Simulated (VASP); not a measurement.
# PbS (Fm-3m) in VASP: a series of runs

Runs on PbS. Level: LDA. Tasks: single point, relaxation of cell and atoms.

All numbers are computed with VASP 6.6.1; they aren't measurements. Logs are shortened: lines on timing, memory, paths and dates and some standing lists are left out, and cuts for length are marked.

## Step 1: The cell of the first run

Symmetry: Fm-3m, No. 225, cubic system. The conventional cell has a = 5.847 Å, b = 5.847 Å, c = 5.847 Å, α = 90.00°, β = 90.00°, γ = 90.00°. Within 3.9 Å of Pb (site symmetry m-3m) lie 6 S at 2.92 Å. S (site symmetry m-3m) has 6 Pb at 2.92 Å within 3.9 Å.

## Step 2: Single point, LDA

Input file INCAR:

```
SYSTEM = PbS
  PREC = Accurate
  ENCUT = 500
  EDIFF = 1E-6
  ISMEAR = 0
  SIGMA = 0.02
  LREAL = .False.
  LASPH = .True.
  NELM = 120
  ALGO = Normal
  ISIF = 2
  LWAVE = .False.
  LCHARG = .False.
  GGA = CA
  NBANDS = 17
  GGA_COMPAT = .False.
```

Input file KPOINTS:

```
Automatic mesh
0
Gamma
  10 10 10
  0 0 0
```

Input file POSCAR:

```
PbS
1.0
    0.0000000000      2.9233064186      2.9233064186
    2.9233064186      0.0000000000      2.9233064186
    2.9233064186      2.9233064186      0.0000000000
Pb S
1 1
Direct
    0.0000000000      0.0000000000      0.0000000000
    0.5000000000      0.5000000000      0.5000000000
```

Potentials or basis: VASP PAW LDA potentials, release 64 (Pb_d, S).

Launch:

```
cat potpaw_LDA.64/Pb_d/POTCAR potpaw_LDA.64/S/POTCAR > POTCAR
mpirun -np 1 vasp_std > vasp.out
```

OUTCAR:

```text
SYSTEM = PbS
   PREC = Accurate
   ENCUT = 500
   EDIFF = 1E-6
   ISMEAR = 0
   LREAL = .False.
   LASPH = .True.
   NELM = 120
   ISIF = 2
   GGA = CA

 ion  position               nearest neighbor table
   1  0.000  0.000  0.000-   2 2.92   2 2.92   2 2.92   2 2.92   2 2.92   2 2.92
   2  0.500  0.500  0.500-   1 2.92   1 2.92   1 2.92   1 2.92   1 2.92   1 2.92

  LATTYP: Found a face centered cubic cell.
 ALAT       =     5.8466128372

  Lattice vectors:

 A1 = (   0.0000000000,   2.9233064186,   2.9233064186)
 A2 = (   2.9233064186,   0.0000000000,   2.9233064186)
 A3 = (   2.9233064186,   2.9233064186,   0.0000000000)

Analysis of symmetry for initial positions (statically):
=====================================================================
 Subroutine PRICEL returns:
 Original cell was already a primitive cell.

 Routine SETGRP: Setting up the symmetry group for a
 face centered cubic supercell.

 Subroutine GETGRP returns: Found 48 space group operations
 (whereof 48 operations were pure point group operations)
 out of a pool of 48 trial point group operations.

The static configuration has the point symmetry O_h .

Analysis of symmetry for dynamics (positions and initial velocities):
=====================================================================
 Subroutine PRICEL returns:
 Original cell was already a primitive cell.

 Routine SETGRP: Setting up the symmetry group for a
 face centered cubic supercell.

 Subroutine GETGRP returns: Found 48 space group operations
 (whereof 48 operations were pure point group operations)
 out of a pool of 48 trial point group operations.

The dynamic configuration has the point symmetry O_h .

 Subroutine INISYM returns: Found 48 space group operations
 (whereof 48 operations are pure point group operations),
 and found     1 'primitive' translations

----------------------------------------------------------------------------------------

                                     Primitive cell

  volume of cell :      49.9635

  direct lattice vectors                    reciprocal lattice vectors
     0.000000000  2.923306419  2.923306419    -0.171039203  0.171039203  0.171039203
     2.923306419  0.000000000  2.923306419     0.171039203 -0.171039203  0.171039203
     2.923306419  2.923306419  0.000000000     0.171039203  0.171039203 -0.171039203

  length of vectors
     4.134179584  4.134179584  4.134179584     0.296248590  0.296248590  0.296248590

  position of ions in fractional coordinates (direct lattice)
     0.000000000  0.000000000  0.000000000
[... 78 lines left out ...]
   EDIFF  = 0.1E-05   stopping-criterion for ELM
   LREAL  =      F    real-space projection
   EDIFFG = 0.1E-04   stopping-criterion for IOM
   NSW    =      0    number of steps for IOM
   IBRION =     -1    ionic relax: 0-MD 1-quasi-New 2-CG
   NFREE  =      0    steps in history (QN), initial steepest desc. (CG)
   ISIF   =      2    stress and relaxation
   ISYM   =      2    0-nonsym 1-usesym 2-fastsym
   POTIM  = 0.5000    time-step for ionic-motion
   TEBEG  =    0.0;   TEEND  =   0.0 temperature during run
   PSTRESS=    0.0 pullay stress
   NELECT =      20.0000    total number of electrons
   NUPDOWN=      -1.0000    fix difference up-down
   EMIN   =  10.00;   EMAX   =-10.00  energy-range for DOS
   EFERMI =   0.00;   METHOD = LEGACY
   ISMEAR =     0;   SIGMA  =   0.02  broadening in eV -4-tet -1-fermi 0-gaus
   EFERMI_NEDOS =   21; number of points for ismear=-14 and -15
   IALGO  =     38    algorithm
   IMIX   =      4    mixing-type and parameters
     AMIX     =   0.40;   BMIX     =  1.00
     AMIX_MAG =   1.60;   BMIX_MAG =  1.00
  volume/ion in A,a.u.               =      24.98       168.59
  Fermi-wavevector in a.u.,A,eV,Ry     =   1.206518  2.279989 19.805808  1.455686
  Thomas-Fermi vector in A             =   2.342183
   LORBIT       =      0    0 simple, 1 ext, 2 COOP (PROOUT), +10 PAW based schemes
   GGA     = CA    functional components
   LHFCALC =     F    Hartree Fock is set to
   AEXX    =    0.0000 exact exchange contribution
   IVDW    =     0    specifies the selected vdW correction
   LEPSILON=     F    determine dielectric tensor
   LRPA    =     F    only Hartree local field effects (RPA)
 non-spin polarized calculation
 Gauss-broadening in eV      SIGMA  =   0.02
  energy-cutoff  :      500.00
  volume of cell :       49.96
 maximum number of plane-waves:      1295
   NGX = 15   NGY = 15   NGZ = 15

 number of electron      19.9999997 magnetization

 Free energy of the ion-electron system (eV)
  ---------------------------------------------------
  ext. energy  EPLUGINS =         0.00000000
  ---------------------------------------------------
  free energy    TOTEN  =        -9.99826118 eV

  energy without entropy =       -9.99822796  energy(sigma->0) =       -9.99824457

 E-fermi :   6.2593     XC(G=0): -10.2276

 val. band max:        6.2393235463   @ k =   0.5000   0.0000   0.0000
 cond. band min:       6.2793156125   @ k =   0.5000   0.0000   0.0000
 fundamental gap:      0.0399920662
 Fermi energy:         6.2593195791

 k-point     1 :       0.0000    0.0000    0.0000
  band No.  band energies     occupation
      1     -10.6745      2.00000
      2     -10.6745      2.00000
      3     -10.6745      2.00000
      4     -10.6669      2.00000
      5     -10.6669      2.00000
      6      -7.7900      2.00000
[... 457 lines left out ...]
      4     -10.6191      2.00000
      5     -10.6144      2.00000
      6      -6.3754      2.00000
[... 9 lines left out ...]
     16      17.2384      0.00000
     17      17.8124      0.00000

 [... further k-points ...]

------------------------ aborting loop because EDIFF is reached ----------------------------------------

  FORCE on cell =-STRESS in cart. coord.  units (eV):
  Direction    XX          YY          ZZ          XY          YZ          ZX
  --------------------------------------------------------------------------------------
  -------------------------------------------------------------------------------------
  Total        0.0104789      0.0104789      0.0104789      0.0000000      0.0000000      0.0000000
  in kB        0.3360278      0.3360278      0.3360278      0.0000000      0.0000000      0.0000000
  external PRESSURE =       0.3360278 kB  Pullay stress =       0.0000000 kB

 VOLUME and BASIS-vectors are now :
 -----------------------------------------------------------------------------
  energy-cutoff  :      500.00
  volume of cell :       49.96
      direct lattice vectors                 reciprocal lattice vectors
     0.000000000  2.923306419  2.923306419    -0.171039203  0.171039203  0.171039203
     2.923306419  0.000000000  2.923306419     0.171039203 -0.171039203  0.171039203
     2.923306419  2.923306419  0.000000000     0.171039203  0.171039203 -0.171039203

 POSITION                                       TOTAL-FORCE (eV/Angst)
 -----------------------------------------------------------------------------------
      0.00000      0.00000      0.00000        -0.000000      0.000000     -0.000000
      2.92331      2.92331      2.92331         0.000000     -0.000000      0.000000
 -----------------------------------------------------------------------------------
    total drift:                               -0.000000      0.000000      0.000000

  FREE ENERGIE OF THE ION-ELECTRON SYSTEM (eV)
  ---------------------------------------------------
  free  energy   TOTEN  =        -9.9982611776 eV

  energy  without entropy=       -9.9982279558  energy(sigma->0) =       -9.99824457
```

It took 71 s on 1 thread of Intel Xeon 8481C, shared host; peak memory 0.17 GiB.

Results:

| Property | Result |
| --- | --- |
| Free energy | -9.9983 eV |
| Pressure | 0.0 GPa |
| Band gap on the k mesh | 0.04 eV |

Caveat: spin-orbit coupling is left out, which moves the levels of the heavy elements. A k mesh can miss the band edges.

## Step 3: Relaxation of cell and atoms, LDA

This run uses another cell than the first one, of 27.12 Å³/atom.

Input file INCAR:

```
PREC = Accurate
ENCUT = 500
EDIFF = 1E-7
ISMEAR = 0
SIGMA = 0.02
LREAL = F
LASPH = T
NELM = 120
ALGO = Normal
ISIF = 3
LWAVE = F
LCHARG = F
IBRION = 2
NSW = 70
EDIFFG = -0.005
GGA_COMPAT = F
NELMIN = 4
```

Input file KPOINTS:

```
regular mesh
0
Gamma
  10 10 10
```

Input file POSCAR:

```
PbS
1.0
    0.0000000000      3.0045094981      3.0045094981
    3.0045094981      0.0000000000      3.0045094981
    3.0045094981      3.0045094981      0.0000000000
Pb S
1 1
Direct
    0.0000000000      0.0000000000      0.0000000000
    0.5000000000      0.5000000000      0.5000000000
```

Potentials or basis: VASP PAW LDA potentials, release 64 (Pb_d, S).

Launch:

```
cat potpaw_LDA.64/Pb_d/POTCAR potpaw_LDA.64/S/POTCAR > POTCAR
mpirun -np 1 vasp_std > vasp.out
```

OUTCAR:

```text
PREC = Accurate
   ENCUT = 500
   EDIFF = 1E-7
   ISMEAR = 0
   LREAL = F
   LASPH = T
   NELM = 120
   ISIF = 3
   IBRION = 2
   NSW = 70
   EDIFFG = -0.005
   NELMIN = 4

 ion  position               nearest neighbor table
   1  0.000  0.000  0.000-   2 3.00   2 3.00   2 3.00   2 3.00   2 3.00   2 3.00
   2  0.500  0.500  0.500-   1 3.00   1 3.00   1 3.00   1 3.00   1 3.00   1 3.00

  LATTYP: Found a face centered cubic cell.
 ALAT       =     6.0090189962

  Lattice vectors:

 A1 = (   0.0000000000,   3.0045094981,   3.0045094981)
 A2 = (   3.0045094981,   0.0000000000,   3.0045094981)
 A3 = (   3.0045094981,   3.0045094981,   0.0000000000)

Analysis of symmetry for initial positions (statically):
=====================================================================
 Subroutine PRICEL returns:
 Original cell was already a primitive cell.

 Routine SETGRP: Setting up the symmetry group for a
 face centered cubic supercell.

 Subroutine GETGRP returns: Found 48 space group operations
 (whereof 48 operations were pure point group operations)
 out of a pool of 48 trial point group operations.

The static configuration has the point symmetry O_h .

Analysis of symmetry for dynamics (positions and initial velocities):
=====================================================================
 Subroutine PRICEL returns:
 Original cell was already a primitive cell.

 Routine SETGRP: Setting up the symmetry group for a
 face centered cubic supercell.

 Subroutine GETGRP returns: Found 48 space group operations
 (whereof 48 operations were pure point group operations)
 out of a pool of 48 trial point group operations.

The dynamic configuration has the point symmetry O_h .

 Subroutine INISYM returns: Found 48 space group operations
 (whereof 48 operations are pure point group operations),
 and found     1 'primitive' translations

----------------------------------------------------------------------------------------

                                     Primitive cell

  volume of cell :      54.2439
[... 102 lines left out ...]
   EMIN   =  10.00;   EMAX   =-10.00  energy-range for DOS
   EFERMI =   0.00;   METHOD = LEGACY
   ISMEAR =     0;   SIGMA  =   0.02  broadening in eV -4-tet -1-fermi 0-gaus
   EFERMI_NEDOS =   21; number of points for ismear=-14 and -15
   IALGO  =     38    algorithm
   IMIX   =      4    mixing-type and parameters
     AMIX     =   0.40;   BMIX     =  1.00
     AMIX_MAG =   1.60;   BMIX_MAG =  1.00
  volume/ion in A,a.u.               =      27.12       183.03
  Fermi-wavevector in a.u.,A,eV,Ry     =   1.173909  2.218367 18.749689  1.378063
  Thomas-Fermi vector in A             =   2.310315
   LORBIT       =      0    0 simple, 1 ext, 2 COOP (PROOUT), +10 PAW based schemes
   GGA     = CA    functional components
   LHFCALC =     F    Hartree Fock is set to
   AEXX    =    0.0000 exact exchange contribution
   IVDW    =     0    specifies the selected vdW correction
   LEPSILON=     F    determine dielectric tensor
   LRPA    =     F    only Hartree local field effects (RPA)
 conjugate gradient relaxation of ions
 non-spin polarized calculation
 Gauss-broadening in eV      SIGMA  =   0.02
  energy-cutoff  :      500.00
  volume of cell :       54.24
 maximum number of plane-waves:      1411
   NGX = 15   NGY = 15   NGZ = 15

--------------------------------------- Ionic step        1  -------------------------------------------

 number of electron      20.0000003 magnetization

 Free energy of the ion-electron system (eV)
  ---------------------------------------------------
  ext. energy  EPLUGINS =         0.00000000
  ---------------------------------------------------
  free energy    TOTEN  =        -9.93677679 eV

  energy without entropy =       -9.93677679  energy(sigma->0) =       -9.93677679

 E-fermi :   5.1469     XC(G=0):  -9.8524

 val. band max:        5.0532858818   @ k =   0.5000   0.0000   0.0000
 cond. band min:       5.3913961946   @ k =   0.5000   0.0000   0.0000
 fundamental gap:      0.3381103127
 Fermi energy:         5.1468965331

 k-point     1 :       0.0000    0.0000    0.0000
  band No.  band energies     occupation
      1     -11.6238      2.00000
      2     -11.6238      2.00000
      3     -11.6238      2.00000
      4     -11.6135      2.00000
      5     -11.6135      2.00000
      6      -8.1364      2.00000
      7      -1.0617      2.00000
      8       3.1172      2.00000
      9       3.1172      2.00000
     10       3.1172      2.00000
     11      10.0451      0.00000
     12      10.0451      0.00000
     13      10.0451      0.00000
     14      11.8259      0.00000
[... 462 lines left out ...]
--------------------------------------- Ionic step        3  -------------------------------------------

 number of electron      19.9999997 magnetization

 Free energy of the ion-electron system (eV)
  ---------------------------------------------------
  ext. energy  EPLUGINS =         0.00000000
  ---------------------------------------------------
  free energy    TOTEN  =       -10.00011474 eV

  energy without entropy =      -10.00008283  energy(sigma->0) =      -10.00009878

 E-fermi :   6.2572     XC(G=0): -10.2270

 val. band max:        6.2368248379   @ k =   0.5000   0.0000   0.0000
 cond. band min:       6.2776157087   @ k =   0.5000   0.0000   0.0000
 fundamental gap:      0.0407908708
 Fermi energy:         6.2572202729

 k-point     1 :       0.0000    0.0000    0.0000
  band No.  band energies     occupation
      1     -10.6762      2.00000
      2     -10.6762      2.00000
      3     -10.6762      2.00000
      4     -10.6686      2.00000
      5     -10.6686      2.00000
      6      -7.7907      2.00000
      7       0.1812      2.00000
      8       3.8020      2.00000
      9       3.8020      2.00000
     10       3.8020      2.00000
     11      11.3786      0.00000
     12      11.3786      0.00000
     13      11.3786      0.00000
     14      12.7170      0.00000
[... 420 lines left out ...]
  FREE ENERGIE OF THE ION-ELECTRON SYSTEM (eV)
  ---------------------------------------------------
  free  energy   TOTEN  =       -10.0001147384 eV

  energy  without entropy=      -10.0000828299  energy(sigma->0) =      -10.00009878

 reached required accuracy - stopping structural energy minimisation
```

CONTCAR:

```text
PbS
   1.00000000000000
     0.0000000000000000    2.9234475862788121    2.9234475862788121
     2.9234475862788121    0.0000000000000000    2.9234475862788121
     2.9234475862788121    2.9234475862788121    0.0000000000000000
  Pb              S
     1     1
Direct
     0.0000000000000000    0.0000000000000000    0.0000000000000000
     0.5000000000000000    0.5000000000000000    0.5000000000000000

  0.00000000E+00  0.00000000E+00  0.00000000E+00
  0.00000000E+00  0.00000000E+00  0.00000000E+00
```

Run time: 40 s. Hardware: 1 thread of Intel Xeon 8481C, shared host; peak memory 0.18 GiB.

What came out:

* Free energy: -10.0001 eV
* Relaxed volume: 24.99 Å³/atom
* Relaxed cell: a = 4.134 Å, b = 4.134 Å, c = 4.134 Å, α = 60.00°, β = 60.00°, γ = 60.00°
* Space group after relaxing (to 0.1 Å): Fm-3m (No. 225)
* Energy gained by relaxing: 31.7 meV/atom
* Ionic steps: 3
* Pressure after relaxing: 0.0 GPa
* Band gap on the k mesh: 0.04 eV

Step by step:
```csv
step,energy change (eV),largest force (eV/Å),pressure (GPa),volume (Å³)
1,0.0000,0.0000,-4.46,54.24
2,-0.0547,0.0000,1.96,48.53
3,-0.0633,0.0000,0.03,49.97
```

Final structure:
```
Pb S
1.0
     0.00000    2.92345    2.92345
     2.92345    0.00000    2.92345
     2.92345    2.92345    0.00000
Pb S
1 1
Direct
  0.00000 0.00000 0.00000
  0.50000 0.50000 0.50000
```

Caveat: spin-orbit coupling is left out, which moves the levels of the heavy elements.
